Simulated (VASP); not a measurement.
Write the native input for VASP 6.6.1 that does the following.

```yaml
Task: single point
Functional: PBE
Potentials_or_basis: VASP PAW PBE potentials, release 64 (Cr_pv)
Cutoff: 520 eV
k_mesh: 24 × 24 × 24
Occupations: gaussian, width 0.15 eV
Spin: no spin polarisation
Dipole_correction: no
Further_INCAR_settings: ALGO = Fast; EDIFF = 1e-07; NBANDS = 12
```

The structure of Cr lies in POSCAR:

```
Cr
1.0
   -1.3265940000      1.3265940000      1.3265940000
    1.3265940000     -1.3265940000      1.3265940000
    1.3265940000      1.3265940000     -1.3265940000
Cr
1
Direct
    0.0000000000      0.0000000000      0.0000000000
```

This cell differs from its parent crystal: strain -0.080 along x and y, -0.080 along z.

One way to write it, as run:

INCAR

```
SYSTEM = Cr
  PREC = Accurate
  ENCUT = 520
  EDIFF = 1E-7
  ISMEAR = 0
  SIGMA = 0.15
  LREAL = .FALSE.
  LASPH = .TRUE.
  NELM = 60
  ALGO = Fast
  ISIF = 2
  LWAVE = .FALSE.
  LCHARG = .FALSE.
  GGA = PE
  NBANDS = 12
```

KPOINTS

```
Automatic mesh
0
G
  24 24 24
  0 0 0
```

Potentials or basis: VASP PAW PBE potentials, release 64 (Cr_pv).

Run with:

```bash
$ cat potpaw_PBE.64/Cr_pv/POTCAR > POTCAR
$ mpirun -np 1 vasp_std > vasp.out
```

Results of the run:

```
Pressure               : 85.3 GPa
Band gap on the k mesh : zero (band 6 reaches 17.60 eV, above the bottom of band 7 at 13.08 eV)
```

Caveat: the cell differs from its parent crystal (strain -0.080 along x and y, -0.080 along z); the run has no spin polarisation.

It took 21 s on 1 thread of Intel(R) Xeon(R) 6975P-C (Granite Rapids) (shared host), peak memory 0.15 GiB.
